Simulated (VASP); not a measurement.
**Ta3Se: single point with PBE**

The system is Ta3Se.

```
Ta Se
1.0
     3.01434    1.74033    4.95328
    -3.01434    1.74033    4.95328
     0.00000   -3.48066    4.95328
Ta Se
6 2
Direct
  0.01699 0.48301 0.75000
  0.75000 0.01699 0.48301
  0.48301 0.75000 0.01699
  0.98301 0.51699 0.25000
  0.25000 0.98301 0.51699
  0.51699 0.25000 0.98301
  0.50000 0.50000 0.50000
  0.00000 0.00000 0.00000
```

```
Program                : VASP 6.6.1
Task                   : single point
Functional             : PBE
Potentials or basis    : VASP PAW PBE potentials, release 64 (Ta_pv, Se)
Cutoff                 : 500 eV
k mesh                 : 3 × 3 × 3
Occupations            : gaussian, width 0.1 eV
Spin                   : no spin polarisation
Dipole correction      : no
Further INCAR settings : ALGO = Normal; EDIFF = 1e-06; NBANDS = 49
```

- Pressure: 0.1 GPa
- Largest force: 0.031 eV/Å
- Band gap on the k mesh: zero (bands 39 and 40 overlap by 0.52 eV)

Forces on the atoms (eV/Å):
```
Ta  -0.031  0.000  0.000
Ta   0.016 -0.027  0.000
Ta   0.016  0.027  0.000
Ta   0.031  0.000  0.000
Ta  -0.016  0.027  0.000
Ta  -0.016 -0.027  0.000
Se   0.000  0.000  0.000
Se   0.000  0.000  0.000
```

Levels at points of the mesh, in eV from the Fermi level:
```csv
k point,band 37,band 38,band 39,band 40,band 41,band 42
"(0.00, 0.00, 0.00)",-0.77,-0.47,-0.47,-0.03,-0.03,0.31
```

Wall time 57 s on 1 thread of Intel(R) Xeon(R) Processor (Emerald Rapids), with other jobs on the host, peak memory 0.33 GiB.

Caveat: the k points lie up to 0.43 Å⁻¹ apart, too coarse for converged energies and pressures of a metal; spin-orbit coupling is left out, which moves the levels of the heavy elements.
